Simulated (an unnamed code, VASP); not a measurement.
**Two plane-wave programs on MgCd2S3**

File INCAR:

```
SYSTEM = MgCd2S3
PREC = Accurate
ENCUT = 520
EDIFF = 1E-6
ISMEAR = 0
SIGMA = 0.1
LREAL = .False.
LASPH = .True.
NELM = 80
ALGO = Normal
ISIF = 2
LWAVE = .False.
LCHARG = .True.
GGA = PE
LELF = .True.
LVHAR = .True.
NBANDS = 31
```

The input KPOINTS:

```
Automatic mesh
0
Gamma
  4 4 2
  0 0 0
```

POSCAR

```
MgCd2S3
1.0
    3.7963265100      0.0000000000      0.0000000000
    0.0000000000      3.7963265100      0.0000000000
    0.0000000000      0.0000000000      8.4331967200
Mg Cd S
1 2 3
Direct
    0.5000000000      0.5000000000      0.0000000000
    0.5000000000      0.0000000000      0.7398749000
    0.0000000000      0.5000000000      0.2601251000
    0.5000000000      0.0000000000      0.3835413500
    0.0000000000      0.5000000000      0.6164586500
    0.0000000000      0.0000000000      0.0000000000
```

Input for the unnamed code:

```yaml
crystal:
  lattice:
    - [3.79632651, 0.0, 0.0]
    - [0.0, 3.79632651, 0.0]
    - [0.0, 0.0, 8.43319672]
  atoms:
    - { symbol: Mg, position: [0.5, 0.5, 0.0] }
    - { symbol: Cd, position: [0.5, 0.0, 0.7398749] }
    - { symbol: Cd, position: [0.0, 0.5, 0.2601251] }
    - { symbol: S, position: [0.5, 0.0, 0.38354135] }
    - { symbol: S, position: [0.0, 0.5, 0.61645865] }
    - { symbol: S, position: [0.0, 0.0, 0.0] }
basis:
  ecutwfc: 420
kpoints:
  mp_grid: { grid: [4, 4, 2] }
hamiltonian:
  xc: pbe
scf:
  occupations: { method: gaussian, width: 0.1 }
  lower_state_search: "off"
output:
  forces: true
  stress: true
  eigenvalues: true
```

Change from the starting cell: species swapped into the Hf2GaSb3 type (P-4m2, No. 115).

Alike in both runs: task single point; functional PBE; k mesh 4 × 4 × 2; occupations gaussian, width 0.1 eV; no spin polarisation.

|  | VASP | unnamed code |
| --- | --- | --- |
| version | VASP 6.6.1 | unnamed code |
| potentials or method | VASP PAW PBE potentials, release 64 (Mg, Cd, S) | scalar-relativistic, plane waves, PAW |
| plane-wave cutoff (eV) | 520 | 420 |
| valence electrons in the cell | 44 | 68 |

```tsv
	VASP	unnamed code	unnamed code less VASP
gap on the k mesh at the Fermi level (eV)	none	none	-
pressure (GPa)	-1.0	-1.1	-0.15
traceless stress, the component that is largest in VASP (GPa)	3.93	3.89	-0.033
rms of the force components (eV/Å)	0.911	0.915	+0.0045
```

Atom by atom the forces differ by 0.004 eV/Å (rms over components). A gap of «none» marks a metal or a gap that the smearing closes. VASP's potentials hold 44 valence electrons a cell and the unnamed code's 68, so a difference there can come from the potentials and not from the codes.

The k mesh is coarse, so the values compare programs but aren't converged.

Time and hardware:

|  | unnamed code | VASP |
| --- | --- | --- |
| wall time | 8 s | not given |
| run on | 1 thread | 1 core |
| processor | Intel Xeon at 2.5 GHz (Skylake/Cascade Lake) | AMD EPYC 7R13 (Zen 3) |
| launch command | `dft run input.yaml --threads 1 --pin off --max-ram 2560MiB --backend cpu --events-out ev --progress --plain --runs-dir out` | `mpirun -np 1 vasp_std > vasp.out` |

Each time is that of a single run on a shared host, so it is rough. A time includes anything else that the run computed. The unnamed code was a development build. These times show the scale of the cost.
